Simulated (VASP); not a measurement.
Runs of VASP 6.6.1 on GaN. The structure is that of space group F-43m (No. 216), or close to it. The cells are those of the table. 

```tsv
task	cell	k mesh	cutoff (eV)	gap on the mesh (eV)	pressure (GPa)
single point	a = 3.065 Å, angles 60.0°, 2 atoms	12 × 12 × 12	600	(b)	21.4
single point	a = 3.072 Å, angles 60.0°, 2 atoms	12 × 12 × 12, shifted	520	(a)	19.5
relaxation of cell and atoms	relaxed to 35 GPa from a = 3.072 Å, angles 60.0°, 2 atoms	12 × 12 × 12	600	2.78	35.0
single point	a = 3.150 Å, angles 60.0°, 2 atoms	10 × 10 × 10	600	1.97	1.0
```

Alike in all rows: level LDA; potentials or basis VASP PAW LDA potentials, release 64 (Ga_d, N); no spin polarisation; smearing gaussian 0.01 eV.

Task: Fill in the values left out.

Result: (a) 2.66; (b) 2.51.

Caveats: the cell stands under pressure (at least some runs); a shifted mesh leaves out Γ, where band edges can lie (at least some runs); the cell is relaxed towards a set pressure, so the run minimises the enthalpy, not the energy (at least some runs).

A k mesh can miss the band edges, and the runs leave out spin-orbit coupling on Ga.

Wall times with 2 atoms in the input: LDA single point (3 runs), 9.8 s to 16 min each; LDA cell relaxation, 2.7 min. They ran on one MPI rank of Intel Xeon 8481C or virtual AMD Turin. Launch command: `mpirun -np 1 vasp_std > vasp.out`. Each time covers all that its run computed. The hosts were shared with other jobs.
